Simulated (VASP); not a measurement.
A run of VASP 6.6.1:

Contents of INCAR:

```
PREC = Accurate ; ENCUT = 520
EDIFF = 1E-7 ; ISMEAR = -1
SIGMA = 0.03 ; LREAL = False
LASPH = True ; NELM = 80
ALGO = Normal ; ISIF = 2
LWAVE = False ; LCHARG = False
GGA = PE ; NBANDS = 20
```

The input KPOINTS:

```
Automatic mesh
0
Gamma
  5 4 3
```

Contents of POSCAR:

```
SnO2
1.0
    3.0232700000      0.0000000000      0.0000000000
    0.0000000000      4.9646800000      0.0000000000
    0.0000000000      0.0000000000      5.9769600000
Sn O
1 2
Direct
    0.5000000000      0.5000000000      0.0000000000
    0.0000000000      0.5000000000      0.7757200000
    0.0000000000      0.5000000000      0.2242800000
```

Potentials or basis: VASP PAW PBE potentials, release 64 (Sn_d, O).

Launch:

```bash
$ cat potpaw_PBE.64/Sn_d/POTCAR potpaw_PBE.64/O/POTCAR > POTCAR
$ mpirun -np 1 vasp_std > vasp.out
```

Hardware: 1 thread of Oxide Virtual Turin-like Processor, on a shared host.

Question: Estimate the wall time of this run.

Answer: Wall time 40 s on 1 thread of Oxide Virtual Turin-like Processor, on a shared host, peak memory 0.18 GiB. Counts: scf iterations 15, k points 18.
